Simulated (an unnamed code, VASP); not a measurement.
AlNi3 in VASP and in the unnamed code

```
Al Ni
1.0
     2.61594    0.00000    0.00000
     0.00000    3.39858    0.00000
     0.00000    0.00000    5.14007
Al Ni
1 3
Direct
  0.50000 0.50000 0.50000
  0.00000 0.00000 0.75357
  0.00000 0.00000 0.24643
  0.50000 0.50000 0.00000
```

Alike in both runs: functional PBE; k mesh 18 × 14 × 10; occupations gaussian, width 0.1 eV; no spin polarisation.

The unnamed code relaxed the structure, and its values are those at the end. VASP's run is a single point on that final structure, the one shown.

|  | VASP | unnamed code |
| --- | --- | --- |
| version | VASP 6.6.1 | unnamed code |
| potentials or method | VASP PAW PBE potentials, release 64 (Al, Ni) | scalar-relativistic, plane waves, PAW |
| plane-wave cutoff (eV) | 520 | 420 |
| valence electrons in the cell | 33 | 57 |

|  | VASP | unnamed code | unnamed code less VASP |
| --- | --- | --- | --- |
| gap on the k mesh at the Fermi level (eV) | none | none | - |
| pressure (GPa) | 0.2 | 0.0 | -0.22 |
| rms of the force components (eV/Å) | 0.003 | 0.000 | -0.0030 |

A gap of «none» marks a metal or a gap that the smearing closes. The functional is the same, so the differences come from potentials, cutoffs and numerics. VASP's potentials hold 33 valence electrons a cell and the unnamed code's 57, so a difference there can come from the potentials and not from the codes.

Run times:

- unnamed code: 195 s of wall time on 4 threads of an AMD EPYC (Zen 3), started by `dft run input.yaml --threads 4 --pin off --max-ram 8192MiB --backend cpu --events-out ev --progress --plain --runs-dir out`.

Each run was timed once on a host shared with other jobs, which can slow it. The unnamed code's time covers its whole relaxation, of 7 steps. The unnamed code was a development build. These times show the scale of the cost.
